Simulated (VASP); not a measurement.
# Ta2SiI2 (P4/mmm) in VASP: further runs

Runs on Ta2SiI2. Level: PBE. Tasks: single point, relaxation of cell and atoms.

Everything below comes from runs of VASP 6.6.1. Logs are shortened: lines on timing, memory, paths and dates and some standing lists are left out, and cuts for length are marked.

## Step 1: The cell of the first run

The structure is tetragonal, space group P4/mmm (No. 123). The conventional cell has a = 3.850 Å, b = 3.850 Å, c = 8.821 Å, α = 90.00°, β = 90.00°, γ = 90.00°. Within 3.6 Å of Ta (site symmetry mmm) lie 4 Ta at 2.72 Å and 4 I at 2.97 Å. Within 4.6 Å of Si (site symmetry 4/mmm) lie 8 I at 3.47 Å and 4 Si at 3.85 Å. Within 3.9 Å of I (site symmetry 4mm) lie 4 Ta at 2.97 Å and 4 Si at 3.47 Å and 4 I at 3.85 Å.

The cell was generated, and may not be a known phase.

## Step 2: Single point, PBE

Contents of INCAR:

```
PREC = Accurate
ENCUT = 520
EDIFF = 1E-7
ISMEAR = 0
SIGMA = 0.1
LREAL = False
LASPH = True
NELM = 60
ALGO = Fast
ISIF = 2
LWAVE = False
LCHARG = True
GGA = PE
LELF = True
LVHAR = True
NBANDS = 28
```

Contents of KPOINTS:

```
regular mesh
0
Gamma
  4 4 4
```

Contents of POSCAR:

```
Ta2SiI2
1.0
    3.8500663270      0.0000000000      0.0000000000
    0.0000000000      3.8500663270      0.0000000000
    0.0000000000      0.0000000000      8.8206093114
Ta Si I
2 1 2
Direct
    0.0000000000      0.5000000000      0.5000000000
    0.5000000000      0.0000000000      0.5000000000
    0.0000000000      0.0000000000      0.0000000000
    0.5000000000      0.5000000000      0.2436226215
    0.5000000000      0.5000000000      0.7563773785
```

Potentials or basis: VASP PAW PBE potentials, release 64 (Ta_pv, Si, I).

Command:

```sh
$ cat potpaw_PBE.64/Ta_pv/POTCAR potpaw_PBE.64/Si/POTCAR potpaw_PBE.64/I/POTCAR > POTCAR
$ mpirun -np 1 vasp_std > vasp.out
```

OUTCAR:

```text
PREC = Accurate
   ENCUT = 520
   EDIFF = 1E-7
   ISMEAR = 0
   LREAL = False
   LASPH = True
   NELM = 60
   ISIF = 2
   GGA = PE

 ion  position               nearest neighbor table
   1  0.000  0.500  0.500-   2 2.72   2 2.72   2 2.72   2 2.72   5 2.97   4 2.97   5 2.97   4 2.97

   2  0.500  0.000  0.500-   1 2.72   1 2.72   1 2.72   1 2.72   4 2.97   5 2.97   5 2.97   4 2.97

   3  0.000  0.000  0.000-
   4  0.500  0.500  0.244-   1 2.97   2 2.97   2 2.97   1 2.97
   5  0.500  0.500  0.756-   1 2.97   2 2.97   2 2.97   1 2.97

  LATTYP: Found a simple tetragonal cell.
 ALAT       =     3.8500663270
 C/A-ratio  =     2.2910278843

  Lattice vectors:

 A1 = (   3.8500663270,   0.0000000000,   0.0000000000)
 A2 = (   0.0000000000,   3.8500663270,   0.0000000000)
 A3 = (   0.0000000000,   0.0000000000,   8.8206093114)

Analysis of symmetry for initial positions (statically):
=====================================================================
 Subroutine PRICEL returns:
 Original cell was already a primitive cell.

 Routine SETGRP: Setting up the symmetry group for a
 simple tetragonal supercell.

 Subroutine GETGRP returns: Found 16 space group operations
 (whereof 16 operations were pure point group operations)
 out of a pool of 16 trial point group operations.

The static configuration has the point symmetry D_4h.

Analysis of symmetry for dynamics (positions and initial velocities):
=====================================================================
 Subroutine PRICEL returns:
 Original cell was already a primitive cell.

 Routine SETGRP: Setting up the symmetry group for a
 simple tetragonal supercell.

 Subroutine GETGRP returns: Found 16 space group operations
 (whereof 16 operations were pure point group operations)
 out of a pool of 16 trial point group operations.

The dynamic configuration has the point symmetry D_4h.

 Subroutine INISYM returns: Found 16 space group operations
 (whereof 16 operations are pure point group operations),
 and found     1 'primitive' translations

----------------------------------------------------------------------------------------

                                     Primitive cell

  volume of cell :     130.7480

  direct lattice vectors                    reciprocal lattice vectors
     3.850066327  0.000000000  0.000000000     0.259735785  0.000000000  0.000000000
     0.000000000  3.850066327  0.000000000     0.000000000  0.259735785  0.000000000
     0.000000000  0.000000000  8.820609311     0.000000000  0.000000000  0.113370853

  length of vectors
     3.850066327  3.850066327  8.820609311     0.259735785  0.259735785  0.113370853

  position of ions in fractional coordinates (direct lattice)
     0.000000000  0.500000000  0.500000000
     0.500000000  0.000000000  0.500000000
     0.000000000  0.000000000  0.000000000
     0.500000000  0.500000000  0.243622622
     0.500000000  0.500000000  0.756377378

  ion indices of the primitive-cell ions
   primitive index   ion index
                 1           1
                 2           2
                 3           3
                 4           4
                 5           5

----------------------------------------------------------------------------------------

 KPOINTS: regular mesh

Automatic generation of k-mesh.
 Grid dimensions read from file:
 generate k-points for:    4    4    4

 Generating k-lattice:

  Cartesian coordinates                     Fractional coordinates (reciprocal lattice)
     0.064933946  0.000000000  0.000000000     0.250000000  0.000000000  0.000000000
     0.000000000  0.064933946  0.000000000     0.000000000  0.250000000  0.000000000
     0.000000000  0.000000000  0.028342713     0.000000000  0.000000000  0.250000000

  Length of vectors
     0.064933946  0.064933946  0.028342713

  Shift w.r.t. Gamma in fractional coordinates (k-lattice)
     0.000000000  0.000000000  0.000000000

 Subroutine IBZKPT returns following result:
 ===========================================

 Found     18 irreducible k-points:

 Following reciprocal coordinates:
            Coordinates               Weight
  0.000000  0.000000  0.000000      1.000000
  0.250000  0.000000  0.000000      4.000000
  0.500000  0.000000  0.000000      2.000000
  0.250000  0.250000  0.000000      4.000000
  0.500000  0.250000  0.000000      4.000000
  0.500000  0.500000  0.000000      1.000000
[... 10 lines left out ...]
  0.500000  0.250000  0.500000      4.000000
  0.500000  0.500000  0.500000      1.000000
   k-points           NKPTS =     18   k-points in BZ     NKDIM =     18   number of bands    NBANDS=     28
   number of dos      NEDOS =    301   number of ions     NIONS =      5
   total plane-waves  NPLWV =  63000
   dimension x,y,z NGX =    30 NGY =   30 NGZ =   70
   dimension x,y,z NGXF=    60 NGYF=   60 NGZF=  140
   ions per type =               2   1   2
   NGX,Y,Z   is equivalent  to a cutoff of  12.95, 12.95, 13.19 a.u.
   NGXF,Y,Z  is equivalent  to a cutoff of  25.91, 25.91, 26.39 a.u.
 SYSTEM =  unknown system
   PREC   = accura    normal or accurate (medium, high low for compatibility)
   ISTART =      0    job   : 0-new  1-cont  2-samecut
   ICHARG =      2    charge: 1-file 2-atom 10-const
   ISPIN  =      1    spin polarized calculation?
   LNONCOLLINEAR =      F non collinear calculations
   LSORBIT =      F    spin-orbit coupling
   LASPH  =      T    aspherical Exc in radial PAW
   ENCUT  =  520.0 eV  38.22 Ry    6.18 a.u.   7.16  7.16 16.40*2*pi/ulx,y,z
   NELM   =     60;   NELMIN=  2; NELMDL= -5     # of ELM steps
   EDIFF  = 0.1E-06   stopping-criterion for ELM
   LREAL  =      F    real-space projection
   EDIFFG = 0.1E-05   stopping-criterion for IOM
   NSW    =      0    number of steps for IOM
   IBRION =     -1    ionic relax: 0-MD 1-quasi-New 2-CG
   NFREE  =      0    steps in history (QN), initial steepest desc. (CG)
   ISIF   =      2    stress and relaxation
   ISYM   =      2    0-nonsym 1-usesym 2-fastsym
   POTIM  = 0.5000    time-step for ionic-motion
   TEBEG  =    0.0;   TEEND  =   0.0 temperature during run
   PSTRESS=    0.0 pullay stress
   NELECT =      40.0000    total number of electrons
   NUPDOWN=      -1.0000    fix difference up-down
   EMIN   =  10.00;   EMAX   =-10.00  energy-range for DOS
   EFERMI =   0.00;   METHOD = LEGACY
   ISMEAR =     0;   SIGMA  =   0.10  broadening in eV -4-tet -1-fermi 0-gaus
   EFERMI_NEDOS =   21; number of points for ismear=-14 and -15
   IALGO  =     68    algorithm
   IMIX   =      4    mixing-type and parameters
     AMIX     =   0.40;   BMIX     =  1.00
     AMIX_MAG =   1.60;   BMIX_MAG =  1.00
  volume/ion in A,a.u.               =      26.15       176.47
  Fermi-wavevector in a.u.,A,eV,Ry     =   1.103104  2.084564 16.556094  1.216839
  Thomas-Fermi vector in A             =   2.239557
   LORBIT       =      0    0 simple, 1 ext, 2 COOP (PROOUT), +10 PAW based schemes
   GGA     = PE    functional components
   LHFCALC =     F    Hartree Fock is set to
   AEXX    =    0.0000 exact exchange contribution
   IVDW    =     0    specifies the selected vdW correction
   LEPSILON=     F    determine dielectric tensor
   LRPA    =     F    only Hartree local field effects (RPA)
 non-spin polarized calculation
 RMM-DIIS sequential band-by-band and
 Gauss-broadening in eV      SIGMA  =   0.10
  energy-cutoff  :      520.00
  volume of cell :      130.75
 maximum number of plane-waves:      3568
 NGX is ok and might be reduce to    30

 number of electron      40.0000003 magnetization

 Free energy of the ion-electron system (eV)
  ---------------------------------------------------
  ext. energy  EPLUGINS =         0.00000000
  ---------------------------------------------------
  free energy    TOTEN  =       -27.51078780 eV

  energy without entropy =      -27.47466501  energy(sigma->0) =      -27.49272640

 E-fermi :   6.2330     XC(G=0): -10.0769

 val. band max:        6.1956419460   @ k =   0.5000   0.0000   0.5000
 cond. band min:       6.2478442546   @ k =   0.0000   0.0000   0.2500
 fundamental gap:      0.0522023085
 Fermi energy:         6.2329636078

 k-point     1 :       0.0000    0.0000    0.0000
  band No.  band energies     occupation
      1     -29.0268      2.00000
      2     -29.0268      2.00000
      3     -28.9264      2.00000
      4     -28.6305      2.00000
      5     -27.9336      2.00000
      6     -27.9336      2.00000
[... 20 lines left out ...]
     27       9.1555      0.00000
     28      10.3606      0.00000

 k-point     2 :       0.2500    0.0000    0.0000
  band No.  band energies     occupation
      1     -28.9056      2.00000
      2     -28.8863      2.00000
      3     -28.8815      2.00000
      4     -28.6722      2.00000
      5     -28.1145      2.00000
      6     -28.0944      2.00000
[... 20 lines left out ...]
     27       9.8796      0.00000
     28       9.8868      0.00000

 k-point     3 :       0.5000    0.0000    0.0000
  band No.  band energies     occupation
      1     -28.7774      2.00000
      2     -28.7732      2.00000
      3     -28.6687      2.00000
      4     -28.6246      2.00000
      5     -28.4104      2.00000
      6     -28.3763      2.00000
[... 20 lines left out ...]
     27       8.1423      0.00000
     28       8.2089      0.00000

 k-point     4 :       0.2500    0.2500    0.0000
  band No.  band energies     occupation
      1     -29.1324      2.00000
      2     -28.8487      2.00000
      3     -28.7007      2.00000
      4     -28.5605      2.00000
      5     -28.4713      2.00000
      6     -27.8664      2.00000
[... 392 lines left out ...]
     27       9.0699      0.00000
     28       9.5545      0.00000

 k-point    17 :       0.5000    0.2500    0.5000
  band No.  band energies     occupation
      1     -29.1284      2.00000
      2     -28.8580      2.00000
      3     -28.7736      2.00000
      4     -28.7715      2.00000
      5     -28.1566      2.00000
      6     -27.9176      2.00000
[... 20 lines left out ...]
     27       8.7519      0.00000
     28       8.9148      0.00000

 k-point    18 :       0.5000    0.5000    0.5000
  band No.  band energies     occupation
      1     -29.3251      2.00000
      2     -29.0471      2.00000
      3     -28.7697      2.00000
      4     -28.7697      2.00000
      5     -27.9516      2.00000
      6     -27.7173      2.00000
[... 20 lines left out ...]
     27       8.0251      0.00000
     28       9.3634      0.00000

------------------------ aborting loop because EDIFF is reached ----------------------------------------

  FORCE on cell =-STRESS in cart. coord.  units (eV):
  Direction    XX          YY          ZZ          XY          YZ          ZX
  --------------------------------------------------------------------------------------
  -------------------------------------------------------------------------------------
  Total       -0.2214995     -0.2214995     -0.1588080      0.0000000     -0.0000000     -0.0000000
  in kB       -2.7142400     -2.7142400     -1.9460228      0.0000000     -0.0000000     -0.0000000
  external PRESSURE =      -2.4581676 kB  Pullay stress =       0.0000000 kB

 VOLUME and BASIS-vectors are now :
 -----------------------------------------------------------------------------
  energy-cutoff  :      520.00
  volume of cell :      130.75
      direct lattice vectors                 reciprocal lattice vectors
     3.850066327  0.000000000  0.000000000     0.259735785  0.000000000  0.000000000
     0.000000000  3.850066327  0.000000000     0.000000000  0.259735785  0.000000000
     0.000000000  0.000000000  8.820609311     0.000000000  0.000000000  0.113370853

 POSITION                                       TOTAL-FORCE (eV/Angst)
 -----------------------------------------------------------------------------------
      0.00000      1.92503      4.41030         0.000000      0.000000     -0.000000
      1.92503      0.00000      4.41030         0.000000      0.000000     -0.000000
      0.00000      0.00000      0.00000         0.000000      0.000000     -0.000000
      1.92503      1.92503      2.14890         0.000000     -0.000000     -0.023183
      1.92503      1.92503      6.67171        -0.000000      0.000000      0.023183
 -----------------------------------------------------------------------------------
    total drift:                                0.000000      0.000000      0.000000

  FREE ENERGIE OF THE ION-ELECTRON SYSTEM (eV)
  ---------------------------------------------------
  free  energy   TOTEN  =       -27.5107877977 eV

  energy  without entropy=      -27.4746650107  energy(sigma->0) =      -27.49272640
```

Run time: 2.6 min. Hardware: 1 thread of Oxide Virtual Turin-like, shared host; peak memory 0.23 GiB.

Results:

| Property | Result |
| --- | --- |
| Free energy | -27.5108 eV |
| Pressure | -0.2 GPa |
| Largest force | 0.023 eV/Å |
| Band gap on the k mesh | zero (bands 20 and 21 overlap by 0.74 eV) |

Forces on the atoms (eV/Å):
```
Ta   0.000  0.000  0.000
Ta   0.000  0.000  0.000
Si   0.000  0.000  0.000
I    0.000  0.000 -0.023
I    0.000  0.000  0.023
```

Stress tensor (GPa, compression positive):
```
-0.27  0.00  0.00
 0.00 -0.27  0.00
 0.00  0.00 -0.19
```

Caveat: the k points lie up to 0.41 Å⁻¹ apart, too coarse for converged energies and pressures of a metal; spin-orbit coupling is left out, which moves the levels of the heavy elements.

## Step 3: Single point, PBE

This run uses another cell than the first one, of 30.61 Å³/atom.

Contents of INCAR:

```
SYSTEM = Ta2SiI2
PREC     = Accurate       ! precision mode
ENCUT    = 520            ! plane-wave cutoff, eV
EDIFF    = 1E-6           ! SCF threshold, eV
ISMEAR   = 0              ! smearing method
SIGMA    = 0.1            ! smearing width, eV
LREAL    = .FALSE.        ! projectors in reciprocal space
LASPH    = .TRUE.         ! aspherical terms in the spheres
NELM     = 60             ! most SCF steps
ALGO     = Normal         ! electronic algorithm
ISIF     = 2              ! what is computed and relaxed
LWAVE    = .FALSE.        ! write WAVECAR
LCHARG   = .FALSE.        ! write CHGCAR
GGA      = PE             ! functional
NBANDS   = 28             ! bands
```

Contents of KPOINTS:

```
Automatic mesh
0
G
  4 4 4
  0 0 0
```

Contents of POSCAR:

```
Ta2SiI2
1.0
    4.8322353000      0.0000000000      0.0000000000
    0.0000000000      4.8322353000      0.0000000000
    0.0000000000      0.0000000000      6.5547849100
Ta Si I
2 1 2
Direct
    0.0000000000      0.5000000000      0.5000000000
    0.5000000000      0.0000000000      0.5000000000
    0.0000000000      0.0000000000      0.0000000000
    0.5000000000      0.5000000000      0.2399999900
    0.5000000000      0.5000000000      0.7600000100
```

Potentials or basis: VASP PAW PBE potentials, release 64 (Ta_pv, Si, I).

Command:

```sh
$ cat potpaw_PBE.64/Ta_pv/POTCAR potpaw_PBE.64/Si/POTCAR potpaw_PBE.64/I/POTCAR > POTCAR
$ mpirun -np 1 vasp_std > vasp.out
```

OUTCAR:

```text
SYSTEM = Ta2SiI2
   PREC = Accurate
   ENCUT = 520
   EDIFF = 1E-6
   ISMEAR = 0
   LREAL = .FALSE.
   LASPH = .TRUE.
   NELM = 60
   ISIF = 2
   GGA = PE

 ion  position               nearest neighbor table
   1  0.000  0.500  0.500-   4 2.96   5 2.96   4 2.96   5 2.96   2 3.42   2 3.42   2 3.42   2 3.42

   2  0.500  0.000  0.500-   4 2.96   5 2.96   4 2.96   5 2.96   1 3.42   1 3.42   1 3.42   1 3.42

   3  0.000  0.000  0.000-
   4  0.500  0.500  0.240-   1 2.96   2 2.96   2 2.96   1 2.96   5 3.15   5 3.41
   5  0.500  0.500  0.760-   1 2.96   2 2.96   2 2.96   1 2.96   4 3.15   4 3.41

[... 754 lines left out ...]
  -------------------------------------------------------------------------------------
  Total      -12.3746025    -12.3746025     -1.6628533      0.0000000      0.0000000      0.0000000
  in kB     -129.5350356   -129.5350356    -17.4064386      0.0000000      0.0000000      0.0000000
  external PRESSURE =     -92.1588366 kB  Pullay stress =       0.0000000 kB

 VOLUME and BASIS-vectors are now :
 -----------------------------------------------------------------------------
  energy-cutoff  :      520.00
  volume of cell :      153.06
      direct lattice vectors                 reciprocal lattice vectors
     4.832235300  0.000000000  0.000000000     0.206943565  0.000000000  0.000000000
     0.000000000  4.832235300  0.000000000     0.000000000  0.206943565  0.000000000
     0.000000000  0.000000000  6.554784910     0.000000000  0.000000000  0.152560307

 POSITION                                       TOTAL-FORCE (eV/Angst)
 -----------------------------------------------------------------------------------
      0.00000      2.41612      3.27739         0.000000      0.000000     -0.000000
      2.41612      0.00000      3.27739         0.000000      0.000000     -0.000000
      0.00000      0.00000      0.00000         0.000000      0.000000     -0.000000
      2.41612      2.41612      1.57315         0.000000      0.000000      1.324398
      2.41612      2.41612      4.98164         0.000000     -0.000000     -1.324398
 -----------------------------------------------------------------------------------
    total drift:                                0.000000      0.000000      0.000000

  FREE ENERGIE OF THE ION-ELECTRON SYSTEM (eV)
  ---------------------------------------------------
  free  energy   TOTEN  =       -24.4347695722 eV

  energy  without entropy=      -24.4092303362  energy(sigma->0) =      -24.42199995
```

stdout:

```text
POSCAR found type information on POSCAR TaSiI
 POSCAR found :  3 types and       5 ions
 scaLAPACK will be used
 LDA part: xc-table for (Slater+PW92), standard interpolation
 POSCAR, INCAR and KPOINTS ok, starting setup
 FFT: planning ... GRIDC
 FFT: planning ... GRID_SOFT
 FFT: planning ... GRID
 WAVECAR not read
 entering main loop
```

Run time: 2.3 min. Hardware: 1 thread of Oxide Virtual Turin-like, shared host; peak memory 0.24 GiB.

Results:

```yaml
Free_energy: -24.4348 eV
Pressure: -9.2 GPa
Largest_force: 1.324 eV/Å
Band_gap_on_the_k_mesh: zero (bands 20 and 21 overlap by 0.91 eV)
```

Forces in eV/Å, atoms in the order of the input:
```
Ta   0.000  0.000  0.000
Ta   0.000  0.000  0.000
Si   0.000  0.000  0.000
I    0.000  0.000  1.324
I    0.000  0.000 -1.324
```

Stress tensor (GPa, compression positive):
```
-12.95   0.00   0.00
  0.00 -12.95   0.00
  0.00   0.00  -1.74
```

Caveat: the stress differs along the axes, from -13 to -2 GPa; spin-orbit coupling is left out, which moves the levels of the heavy elements; forces of over 1 eV/Å act on the atoms, so gaps and moduli don't describe the material at rest.

(Part 1 of 2 ends here.)

The gap in the log of VASP goes by the Fermi energy; the results here count the filled bands.